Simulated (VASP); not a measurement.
# Li (P1) in VASP: a series of runs, part 2 of 2

VASP 6.6.1.

### 4 Single point, PBE+D3(BJ)

INCAR reads:

```
PREC = Accurate ; ENCUT = 520
EDIFF = 1E-6 ; ISMEAR = -1
SIGMA = 0.16 ; LREAL = Auto
LASPH = True ; NELM = 60
ALGO = Normal ; ISIF = 2
LWAVE = False ; LCHARG = False
GGA = PE ; IVDW = 12
NBANDS = 38
```

KPOINTS reads:

```
regular mesh
0
Gamma
  2 2 2
```

POSCAR reads:

```
Li
1.0
    7.0944470000      0.0000000000      0.0000000000
    0.0000000000      7.0944470000      0.0000000000
    0.0000000000      0.0000000000      7.0944470000
Li
16
Direct
    0.0899435855     -0.2546075825     -0.0919028643
    0.4420217672      0.0308410226      0.1972669610
    0.1974642985      0.4081502054     -0.3474125608
    0.0230602893      0.0940735761      0.5019136798
    0.0978793696      0.2075848900     -0.1221941612
    0.4254736134      0.4864085953     -0.0979639428
    0.7873059028     -0.0537039744      0.3237461637
    0.8218258590      0.2087971057      0.0482912904
   -0.1824666531      0.5479919717      0.1838480152
    0.1975488717      0.5709958789      0.1590257845
    0.3491463112      0.1054063833      0.6432072859
    0.5596912628      0.4449818287      0.3000797666
    0.6437429161      0.7736050463     -0.0330963076
    0.7705745071      0.4703537852      0.6639840991
    0.2742849443      0.6997585576      0.4105323502
    0.5607061410      0.8140310302      0.5598040270
```

Potentials or basis: VASP PAW PBE potentials, release 64 (Li_sv).

Launch:

```
$ cat potpaw_PBE.64/Li_sv/POTCAR > POTCAR
$ mpirun -np 1 vasp_std > vasp.out
```

OUTCAR:

```text
PREC = Accurate
   ENCUT = 520
   EDIFF = 1E-6
   ISMEAR = -1
   LREAL = Auto
   LASPH = True
   NELM = 60
   ISIF = 2
   GGA = PE
   IVDW = 12
 IVDW          = 12

 ion  position               nearest neighbor table
   1  0.090  0.745  0.908-  10 2.30
   2  0.442  0.031  0.197-
   3  0.197  0.408  0.653-   5 2.25  11 2.40   6 2.46
   4  0.023  0.094  0.502-   7 2.34  11 2.52
   5  0.098  0.208  0.878-   3 2.25   8 2.30  11 2.54
   6  0.425  0.486  0.902-   3 2.46  10 2.51  13 2.60
   7  0.787  0.946  0.324-   4 2.34  16 2.50
   8  0.822  0.209  0.048-   5 2.30   9 2.59
   9  0.818  0.548  0.184-  12 2.14  13 2.54   8 2.59
  10  0.198  0.571  0.159-  15 2.08   1 2.30   6 2.51
  11  0.349  0.105  0.643-   3 2.40   4 2.52   5 2.54
  12  0.560  0.445  0.300-   9 2.14
  13  0.644  0.774  0.967-   9 2.54   6 2.60
  14  0.771  0.470  0.664-
  15  0.274  0.700  0.411-  10 2.08  16 2.43
  16  0.561  0.814  0.560-  15 2.43   7 2.50

  LATTYP: Found a simple cubic cell.
 ALAT       =     7.0944470000

  Lattice vectors:

 A1 = (   7.0944470000,   0.0000000000,   0.0000000000)
 A2 = (   0.0000000000,   7.0944470000,   0.0000000000)
 A3 = (   0.0000000000,   0.0000000000,   7.0944470000)

Analysis of symmetry for initial positions (statically):
=====================================================================
 Subroutine PRICEL returns:
 Original cell was already a primitive cell.

 Routine SETGRP: Setting up the symmetry group for a
 simple cubic supercell.

 Subroutine GETGRP returns: Found  1 space group operations
 (whereof  1 operations were pure point group operations)
 out of a pool of 48 trial point group operations.

The static configuration has the point symmetry C_1 .

Analysis of symmetry for dynamics (positions and initial velocities):
[... 144 lines left out ...]
  Fermi-wavevector in a.u.,A,eV,Ry     =   0.838629  1.584780  9.568965  0.703299
  Thomas-Fermi vector in A             =   1.952715
   LORBIT       =      0    0 simple, 1 ext, 2 COOP (PROOUT), +10 PAW based schemes
   GGA     = PE    functional components
   LHFCALC =     F    Hartree Fock is set to
   AEXX    =    0.0000 exact exchange contribution
   IVDW    =    12    specifies the selected vdW correction
   LEPSILON=     F    determine dielectric tensor
   LRPA    =     F    only Hartree local field effects (RPA)
 non-spin polarized calculation
  energy-cutoff  :      520.00
  volume of cell :      357.07
 maximum number of plane-waves:      9771
 NGX is ok and might be reduce to    54

 number of electron      48.0000057 magnetization

 Free energy of the ion-electron system (eV)
  ---------------------------------------------------
  ext. energy  EPLUGINS =         0.00000000
  ---------------------------------------------------
  free energy    TOTEN  =       -25.54420668 eV

  energy without entropy =      -24.84483881  energy(sigma->0) =      -25.19452274

 E-fermi :   0.1926     XC(G=0):  -6.7446

 val. band max:        0.1826638992   @ k =   0.0000   0.5000   0.0000
 cond. band min:       0.1970223773   @ k =   0.5000   0.5000   0.0000
 fundamental gap:      0.0143584781
 Fermi energy:         0.1925797282

 k-point     1 :       0.0000    0.0000    0.0000
  band No.  band energies     occupation
      1     -46.9504      2.00000
      2     -46.8622      2.00000
      3     -46.8285      2.00000
      4     -46.8151      2.00000
      5     -46.8007      2.00000
      6     -46.6570      2.00000
[... 301 lines left out ...]
     35       3.2269      0.00000
     36       3.3213      0.00000
 [bands above 36 left out]

------------------------ aborting loop because EDIFF is reached ----------------------------------------

 Edisp (eV)   -2.44809

 E8    (eV) :    -1.0231

  FORCE on cell =-STRESS in cart. coord.  units (eV):
  Direction    XX          YY          ZZ          XY          YZ          ZX
  --------------------------------------------------------------------------------------
  -------------------------------------------------------------------------------------
  Total       2.30338    -2.32330     0.93498     0.59405     0.56243     0.34757
  in kB      10.33522   -10.42463     4.19524     2.66548     2.52364     1.55956
  external pressure =        1.37 kB  Pullay stress =        0.00 kB

 VOLUME and BASIS-vectors are now :
 -----------------------------------------------------------------------------
  energy-cutoff  :      520.00
  volume of cell :      357.07
      direct lattice vectors                 reciprocal lattice vectors
     7.094447000  0.000000000  0.000000000     0.140955313  0.000000000  0.000000000
     0.000000000  7.094447000  0.000000000     0.000000000  0.140955313  0.000000000
     0.000000000  0.000000000  7.094447000     0.000000000  0.000000000  0.140955313

 POSITION                                       TOTAL-FORCE (eV/Angst)
 -----------------------------------------------------------------------------------
      0.63810      5.28815      6.44245        -0.295234      0.654791     -0.792429
      3.13590      0.21880      1.39950        -0.576756      0.208678     -0.125605
      1.40090      2.89560      4.62975        -0.224579      1.192394     -0.927386
      0.16360      0.66740      3.56080         0.023812      0.188534     -0.111273
      0.69440      1.47270      6.22755         0.143633     -0.392248      0.895057
      3.01850      3.45080      6.39945         0.554408     -0.302265     -0.021238
[... 8 lines left out ...]
      1.94590      4.96440      2.91250        -0.203375      0.755312      0.927148
      3.97790      5.77510      3.97150         0.264405     -0.354457      0.393234
 -----------------------------------------------------------------------------------
    total drift:                               -0.005372      0.005411     -0.003355

  FREE ENERGIE OF THE ION-ELECTRON SYSTEM (eV)
  ---------------------------------------------------
  free  energy   TOTEN  =       -27.9923008923 eV

  energy  without entropy=      -27.2929330211  energy(sigma->0) =      -27.64261696
```

stdout:

```text
POSCAR found type information on POSCAR Li
 POSCAR found :  1 types and      16 ions
 scaLAPACK will be used
 LDA part: xc-table for (Slater+PW92), standard interpolation
 POSCAR, INCAR and KPOINTS ok, starting setup
 FFT: planning ... GRIDC
 FFT: planning ... GRID_SOFT
 FFT: planning ... GRID
 WAVECAR not read
 entering main loop
```

Run time: 3.2 min. Hardware: 1 thread of Intel Xeon Platinum 8488C (Sapphire Rapids), shared host; peak memory 0.36 GiB.

What came out:

```yaml
Free_energy: -27.9923 eV
Largest_force: 1.527 eV/Å
Band_gap_on_the_k_mesh: zero (bands 24 and 25 overlap by 0.50 eV)
Dispersion_energy_per_atom: -0.153 eV
```

Forces on the atoms (eV/Å):
```
Li  -0.295  0.655 -0.792
Li  -0.577  0.209 -0.126
Li  -0.225  1.192 -0.927
Li   0.024  0.189 -0.111
Li   0.144 -0.392  0.895
Li   0.554 -0.302 -0.021
Li   0.072 -0.483 -0.420
Li  -0.686 -0.077 -0.068
Li   0.980  0.415  0.017
Li  -0.266 -1.060 -0.269
Li   1.062 -0.366  0.012
Li  -0.924 -0.600  0.602
Li  -0.082  0.381 -0.145
Li   0.158 -0.160  0.033
Li  -0.203  0.755  0.927
Li   0.264 -0.354  0.393
```

Levels at points of the mesh, in eV from the Fermi level:
| k point | band 20 | band 21 | band 22 | band 23 | band 24 | band 25 | band 26 | band 27 | band 28 | band 29 |
| --- | --- | --- | --- | --- | --- | --- | --- | --- | --- | --- |
| (0.00, 0.00, 0.00) | -1.07 | -0.89 | -0.76 | -0.70 | 0.27 | 0.47 | 0.63 | 0.87 | 1.12 | 1.28 |
| (0.50, 0.00, 0.00) | -0.67 | -0.63 | -0.54 | -0.46 | -0.30 | -0.13 | -0.01 | 1.09 | 1.18 | 1.31 |
| (0.00, 0.50, 0.00) | -0.76 | -0.65 | -0.60 | -0.29 | -0.24 | -0.06 | -0.01 | 0.95 | 1.05 | 1.26 |
| (0.00, 0.00, 0.50) | -0.64 | -0.57 | -0.50 | -0.47 | -0.36 | -0.22 | -0.03 | 1.10 | 1.31 | 1.42 |
| (0.50, 0.50, 0.00) | -1.96 | -0.33 | -0.32 | -0.12 | 0.00 | 0.04 | 0.38 | 0.58 | 0.92 | 1.51 |
| (0.00, 0.50, 0.50) | -1.94 | -0.37 | -0.24 | -0.07 | 0.04 | 0.22 | 0.25 | 0.43 | 0.63 | 1.70 |
| (0.50, 0.00, 0.50) | -1.95 | -0.34 | -0.31 | -0.12 | -0.02 | 0.27 | 0.38 | 0.46 | 0.84 | 1.42 |
| (0.50, 0.50, 0.50) | -1.54 | -1.48 | -1.43 | -1.34 | -1.23 | 1.31 | 1.68 | 1.83 | 2.06 | 2.22 |

Caveat: the k points lie up to 0.44 Å⁻¹ apart; the cutoff is under 1.25 times the usual one of these potentials, so pressure, stress and relaxed cells hold a basis-set (Pulay) error; forces of over 1 eV/Å act on the atoms, so gaps and moduli don't describe the material at rest.

### 5 The runs side by side

```tsv
cell	gap on the mesh (eV)	largest force (eV/Å)
as given, atomic positions A	none	1.83
as given, atomic positions B	none	1.65
as given, atomic positions C	none	1.53
```

Alike in all rows: task single point; level PBE+D3(BJ); potentials or basis VASP PAW PBE potentials, release 64 (Li_sv); no spin polarisation; k mesh 2 × 2 × 2; cutoff (eV) 520; smearing fermi-dirac 0.16 eV.

Caveats: all runs use coarse meshes; the cutoff is under 1.25 times the usual one of these potentials, so pressure, stress and relaxed cells hold a basis-set (Pulay) error; forces of over 1 eV/Å act on the atoms, so gaps and moduli don't describe the material at rest.

Absolute energies hang on the potentials; compare differences alone.

The gap in the log of VASP goes by the Fermi energy; the results here count the filled bands.